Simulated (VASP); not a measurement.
Here is a VASP 6.6.1 calculation.

File INCAR:

```
SYSTEM = Rh
PREC = Accurate
ENCUT = 500
EDIFF = 1E-6
ISMEAR = 0
SIGMA = 0.1
LREAL = .FALSE.
LASPH = .TRUE.
NELM = 120
ALGO = Normal
ISIF = 2
LWAVE = .FALSE.
LCHARG = .FALSE.
NBANDS = 14
GGA_COMPAT = .FALSE.
```

File KPOINTS:

```
Automatic mesh
0
G
  20 20 20
  0 0 0
```

Contents of POSCAR:

```
Rh
1.0
    0.0000000000      1.8770355642      1.8770355642
    1.8770355642      0.0000000000      1.8770355642
    1.8770355642      1.8770355642      0.0000000000
Rh
1
Direct
    0.0000000000      0.0000000000      0.0000000000
```

Potentials or basis: VASP PAW LDA potentials, release 64 (Rh_pv).

The run is started by

```sh
$ cat potpaw_LDA.64/Rh_pv/POTCAR > POTCAR
$ mpirun -np 1 vasp_std > vasp.out
```

Q: Estimate the band gap on the k mesh.

A: Zero (an odd number of electrons rules out a gap without spin polarisation).

Q: Predict the pressure.

A: 0.9 GPa.

Timing: the LDA single point behind this took 27 s of wall time on one MPI rank of Intel Xeon 8481C. The host was shared, so the time is rough.
